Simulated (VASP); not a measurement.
# MgO (Fm-3m) in VASP: single point with PBE

Aim: the single point of MgO with PBE.

All numbers are computed with VASP 6.6.1; they aren't measurements. Logs are shortened: lines on timing, memory, paths and dates and some standing lists are left out, and cuts for length are marked.

### Step 1. The cell of the first run

Symmetry: Fm-3m, No. 225, cubic system. Conventional cell: a = 4.198 Å, b = 4.198 Å, c = 4.198 Å, α = 90.00°, β = 90.00°, γ = 90.00°. Within 2.8 Å of Mg (site symmetry m-3m) lie 6 O at 2.10 Å. Within 2.8 Å of O (site symmetry m-3m) lie 6 Mg at 2.10 Å.

### Step 2. Single point, PBE

Input file INCAR:

```
  PREC = Accurate
  ENCUT = 840
  EDIFF = 1E-6
  ISMEAR = 0
  SIGMA = 0.02
  LREAL = False
  LASPH = True
  NELM = 120
  ALGO = Normal
  ISIF = 2
  LWAVE = False
  LCHARG = True
  GGA = PE
  LELF = True
  LVHAR = True
  NBANDS = 15
  GGA_COMPAT = False
```

Input file KPOINTS:

```
regular mesh
0
Gamma
  10 10 10
```

Input file POSCAR:

```
MgO
1.0
    0.0000000000      2.0992477386      2.0992477386
    2.0992477386      0.0000000000      2.0992477386
    2.0992477386      2.0992477386      0.0000000000
Mg O
1 1
Direct
    0.0000000000      0.0000000000      0.0000000000
    0.5000000000      0.5000000000      0.5000000000
```

Potentials or basis: VASP PAW PBE potentials, release 64 (Mg_sv, O).

Started as:

```console
cat potpaw_PBE.64/Mg_sv/POTCAR potpaw_PBE.64/O/POTCAR > POTCAR
mpirun -np 1 vasp_std > vasp.out
```

OUTCAR:

```text
PREC = Accurate
   ENCUT = 840
   EDIFF = 1E-6
   ISMEAR = 0
   LREAL = False
   LASPH = True
   NELM = 120
   ISIF = 2
   GGA = PE

 ion  position               nearest neighbor table
   1  0.000  0.000  0.000-   2 2.10   2 2.10   2 2.10   2 2.10   2 2.10   2 2.10
   2  0.500  0.500  0.500-   1 2.10   1 2.10   1 2.10   1 2.10   1 2.10   1 2.10

  LATTYP: Found a face centered cubic cell.
 ALAT       =     4.1984954772

  Lattice vectors:

 A1 = (   0.0000000000,   2.0992477386,   2.0992477386)
 A2 = (   2.0992477386,   0.0000000000,   2.0992477386)
 A3 = (   2.0992477386,   2.0992477386,   0.0000000000)

Analysis of symmetry for initial positions (statically):
=====================================================================
 Subroutine PRICEL returns:
 Original cell was already a primitive cell.

 Routine SETGRP: Setting up the symmetry group for a
 face centered cubic supercell.

 Subroutine GETGRP returns: Found 48 space group operations
 (whereof 48 operations were pure point group operations)
 out of a pool of 48 trial point group operations.

The static configuration has the point symmetry O_h .

Analysis of symmetry for dynamics (positions and initial velocities):
=====================================================================
 Subroutine PRICEL returns:
 Original cell was already a primitive cell.

 Routine SETGRP: Setting up the symmetry group for a
 face centered cubic supercell.

 Subroutine GETGRP returns: Found 48 space group operations
 (whereof 48 operations were pure point group operations)
 out of a pool of 48 trial point group operations.

The dynamic configuration has the point symmetry O_h .

 Subroutine INISYM returns: Found 48 space group operations
 (whereof 48 operations are pure point group operations),
 and found     1 'primitive' translations

----------------------------------------------------------------------------------------

                                     Primitive cell

  volume of cell :      18.5021

  direct lattice vectors                    reciprocal lattice vectors
     0.000000000  2.099247739  2.099247739    -0.238180559  0.238180559  0.238180559
     2.099247739  0.000000000  2.099247739     0.238180559 -0.238180559  0.238180559
     2.099247739  2.099247739  0.000000000     0.238180559  0.238180559 -0.238180559

  length of vectors
     2.968784623  2.968784623  2.968784623     0.412540830  0.412540830  0.412540830

  position of ions in fractional coordinates (direct lattice)
     0.000000000  0.000000000  0.000000000
     0.500000000  0.500000000  0.500000000

  ion indices of the primitive-cell ions
   primitive index   ion index
                 1           1
                 2           2

----------------------------------------------------------------------------------------

 KPOINTS: regular mesh

Automatic generation of k-mesh.
 Grid dimensions read from file:
 generate k-points for:   10   10   10

 Generating k-lattice:

  Cartesian coordinates                     Fractional coordinates (reciprocal lattice)
    -0.023818056  0.023818056  0.023818056     0.100000000  0.000000000  0.000000000
     0.023818056 -0.023818056  0.023818056     0.000000000  0.100000000  0.000000000
     0.023818056  0.023818056 -0.023818056     0.000000000  0.000000000  0.100000000

  Length of vectors
     0.041254083  0.041254083  0.041254083

  Shift w.r.t. Gamma in fractional coordinates (k-lattice)
     0.000000000  0.000000000  0.000000000

 Subroutine IBZKPT returns following result:
 ===========================================

 Found     47 irreducible k-points:

 Following reciprocal coordinates:
            Coordinates               Weight
  0.000000  0.000000  0.000000      1.000000
  0.100000  0.000000  0.000000      8.000000
  0.200000  0.000000  0.000000      8.000000
  0.300000  0.000000  0.000000      8.000000
  0.400000  0.000000  0.000000      8.000000
  0.500000  0.000000  0.000000      4.000000
[... 16 lines left out ...]
  0.300000  0.300000  0.000000      6.000000
  0.400000  0.300000  0.000000     24.000000
 [... further k-points ...]
   k-points           NKPTS =     47   k-points in BZ     NKDIM =     47   number of bands    NBANDS=     15
   number of dos      NEDOS =    301   number of ions     NIONS =      2
   total plane-waves  NPLWV =  21952
   dimension x,y,z NGX =    28 NGY =   28 NGZ =   28
   dimension x,y,z NGXF=    56 NGYF=   56 NGZF=   56
   ions per type =               1   1
   NGX,Y,Z   is equivalent  to a cutoff of  15.68, 15.68, 15.68 a.u.
   NGXF,Y,Z  is equivalent  to a cutoff of  31.36, 31.36, 31.36 a.u.
 SYSTEM =  unknown system
   PREC   = accura    normal or accurate (medium, high low for compatibility)
   ISTART =      0    job   : 0-new  1-cont  2-samecut
   ICHARG =      2    charge: 1-file 2-atom 10-const
   ISPIN  =      1    spin polarized calculation?
   LNONCOLLINEAR =      F non collinear calculations
   LSORBIT =      F    spin-orbit coupling
   LASPH  =      T    aspherical Exc in radial PAW
   ENCUT  =  840.0 eV  61.74 Ry    7.86 a.u.   7.02  7.02  7.02*2*pi/ulx,y,z
   NELM   =    120;   NELMIN=  2; NELMDL= -5     # of ELM steps
   EDIFF  = 0.1E-05   stopping-criterion for ELM
   LREAL  =      F    real-space projection
   EDIFFG = 0.1E-04   stopping-criterion for IOM
   NSW    =      0    number of steps for IOM
   IBRION =     -1    ionic relax: 0-MD 1-quasi-New 2-CG
   NFREE  =      0    steps in history (QN), initial steepest desc. (CG)
   ISIF   =      2    stress and relaxation
   ISYM   =      2    0-nonsym 1-usesym 2-fastsym
   POTIM  = 0.5000    time-step for ionic-motion
   TEBEG  =    0.0;   TEEND  =   0.0 temperature during run
   PSTRESS=    0.0 pullay stress
   NELECT =      16.0000    total number of electrons
   NUPDOWN=      -1.0000    fix difference up-down
   EMIN   =  10.00;   EMAX   =-10.00  energy-range for DOS
   EFERMI =   0.00;   METHOD = LEGACY
   ISMEAR =     0;   SIGMA  =   0.02  broadening in eV -4-tet -1-fermi 0-gaus
   EFERMI_NEDOS =   21; number of points for ismear=-14 and -15
   IALGO  =     38    algorithm
   IMIX   =      4    mixing-type and parameters
     AMIX     =   0.40;   BMIX     =  1.00
     AMIX_MAG =   1.60;   BMIX_MAG =  1.00
  volume/ion in A,a.u.               =       9.25        62.43
  Fermi-wavevector in a.u.,A,eV,Ry     =   1.559700  2.947406 33.098414  2.432665
  Thomas-Fermi vector in A             =   2.663020
   LORBIT       =      0    0 simple, 1 ext, 2 COOP (PROOUT), +10 PAW based schemes
   GGA     = PE    functional components
   LHFCALC =     F    Hartree Fock is set to
   AEXX    =    0.0000 exact exchange contribution
   IVDW    =     0    specifies the selected vdW correction
   LEPSILON=     F    determine dielectric tensor
   LRPA    =     F    only Hartree local field effects (RPA)
 non-spin polarized calculation
 Gauss-broadening in eV      SIGMA  =   0.02
  energy-cutoff  :      840.00
  volume of cell :       18.50
 maximum number of plane-waves:      1034
   NGX = 13   NGY = 13   NGZ = 13

 number of electron      15.9999994 magnetization

 Free energy of the ion-electron system (eV)
  ---------------------------------------------------
  ext. energy  EPLUGINS =         0.00000000
  ---------------------------------------------------
  free energy    TOTEN  =       -11.86787847 eV

  energy without entropy =      -11.86787847  energy(sigma->0) =      -11.86787847

 E-fermi :   3.2336     XC(G=0): -11.4399

 val. band max:        2.9853902181   @ k =   0.0000   0.0000   0.0000
 cond. band min:       7.8196598421   @ k =   0.0000   0.0000   0.0000
 fundamental gap:      4.8342696240
 Fermi energy:         3.2335708157

 k-point     1 :       0.0000    0.0000    0.0000
  band No.  band energies     occupation
      1     -69.2489      2.00000
      2     -35.9728      2.00000
      3     -35.9728      2.00000
      4     -35.9728      2.00000
      5     -14.3124      2.00000
      6       2.9854      2.00000
      7       2.9854      2.00000
      8       2.9854      2.00000
      9       7.8197      0.00000
     10      18.8463      0.00000
     11      18.8463      0.00000
     12      18.8463      0.00000
     13      22.7851      0.00000
     14      24.5770      0.00000
     15      24.5770      0.00000

 k-point     2 :       0.1000    0.0000    0.0000
  band No.  band energies     occupation
      1     -69.2484      2.00000
      2     -35.9817      2.00000
      3     -35.9738      2.00000
      4     -35.9738      2.00000
      5     -14.2020      2.00000
      6       2.3333      2.00000
      7       2.9165      2.00000
      8       2.9165      2.00000
      9       8.4461      0.00000
     10      17.5940      0.00000
     11      19.0903      0.00000
     12      19.0903      0.00000
     13      23.8726      0.00000
     14      23.8726      0.00000
     15      24.4643      0.00000

 k-point     3 :       0.2000    0.0000    0.0000
  band No.  band energies     occupation
      1     -69.2462      2.00000
      2     -36.0044      2.00000
      3     -35.9761      2.00000
      4     -35.9761      2.00000
      5     -13.8985      2.00000
      6       1.0051      2.00000
      7       2.7420      2.00000
      8       2.7420      2.00000
      9       9.6405      0.00000
     10      16.0848      0.00000
     11      19.5894      0.00000
     12      19.5894      0.00000
     13      23.1862      0.00000
     14      23.1862      0.00000
     15      25.4533      0.00000
[... 343 lines left out ...]
 k-point    23 :       0.3000    0.3000    0.0000
  band No.  band energies     occupation
      1     -69.2416      2.00000
      2     -36.0254      2.00000
      3     -35.9926      2.00000
      4     -35.9926      2.00000
      5     -13.2979      2.00000
      6      -0.1812      2.00000
      7       2.0439      2.00000
      8       2.0439      2.00000
      9      11.9541      0.00000
     10      13.4444      0.00000
     11      17.5487      0.00000
     12      21.0550      0.00000
     13      21.0550      0.00000
     14      27.2468      0.00000
     15      30.5901      0.00000

 k-point    24 :       0.4000    0.3000    0.0000
  band No.  band energies     occupation
      1     -69.2399      2.00000
      2     -36.0364      2.00000
      3     -35.9984      2.00000
      4     -35.9958      2.00000
      5     -13.0493      2.00000
      6      -0.6052      2.00000
      7       1.6755      2.00000
      8       1.8956      2.00000
      9      12.6643      0.00000
     10      13.2086      0.00000
     11      16.7130      0.00000
     12      21.3097      0.00000
     13      21.5168      0.00000
     14      27.9988      0.00000
     15      30.1789      0.00000

 [... further k-points ...]

------------------------ aborting loop because EDIFF is reached ----------------------------------------

  FORCE on cell =-STRESS in cart. coord.  units (eV):
  Direction    XX          YY          ZZ          XY          YZ          ZX
  --------------------------------------------------------------------------------------
  -------------------------------------------------------------------------------------
  Total        0.7456485      0.7456485      0.7456485      0.0000000      0.0000000      0.0000000
  in kB       64.5689379     64.5689379     64.5689379      0.0000000      0.0000000      0.0000000
  external PRESSURE =      64.5689379 kB  Pullay stress =       0.0000000 kB

 VOLUME and BASIS-vectors are now :
 -----------------------------------------------------------------------------
  energy-cutoff  :      840.00
  volume of cell :       18.50
      direct lattice vectors                 reciprocal lattice vectors
     0.000000000  2.099247739  2.099247739    -0.238180559  0.238180559  0.238180559
     2.099247739  0.000000000  2.099247739     0.238180559 -0.238180559  0.238180559
     2.099247739  2.099247739  0.000000000     0.238180559  0.238180559 -0.238180559

 POSITION                                       TOTAL-FORCE (eV/Angst)
 -----------------------------------------------------------------------------------
      0.00000      0.00000      0.00000         0.000000      0.000000      0.000000
      2.09925      2.09925      2.09925        -0.000000     -0.000000     -0.000000
 -----------------------------------------------------------------------------------
    total drift:                                0.000000      0.000000      0.000000

  FREE ENERGIE OF THE ION-ELECTRON SYSTEM (eV)
  ---------------------------------------------------
  free  energy   TOTEN  =       -11.8678784654 eV

  energy  without entropy=      -11.8678784654  energy(sigma->0) =      -11.86787847
```

Wall time 34 s (1 thread of Intel Xeon Platinum 8259CL at 2.50GHz (Skylake/Cascade Lake), shared host); peak memory 0.16 GiB.

Results:

* Free energy: -11.8679 eV
* Pressure: 6.5 GPa
* Band gap on the k mesh: 4.83 eV

Levels at points of the mesh, in eV from the valence-band top:
| k point | band 5 | band 6 | band 7 | band 8 | band 9 | band 10 | band 11 | band 12 |
| --- | --- | --- | --- | --- | --- | --- | --- | --- |
| (0.00, 0.00, 0.00) | -17.30 | 0.00 | 0.00 | 0.00 | 4.83 | 15.86 | 15.86 | 15.86 |
| (0.50, 0.00, 0.00) | -15.96 | -4.65 | -0.67 | -0.67 | 7.97 | 12.73 | 16.43 | 16.43 |
| (0.50, 0.50, 0.00) | -15.74 | -4.09 | -1.35 | -1.35 | 9.14 | 10.11 | 13.21 | 19.14 |

Caveat: the cell stands under pressure.
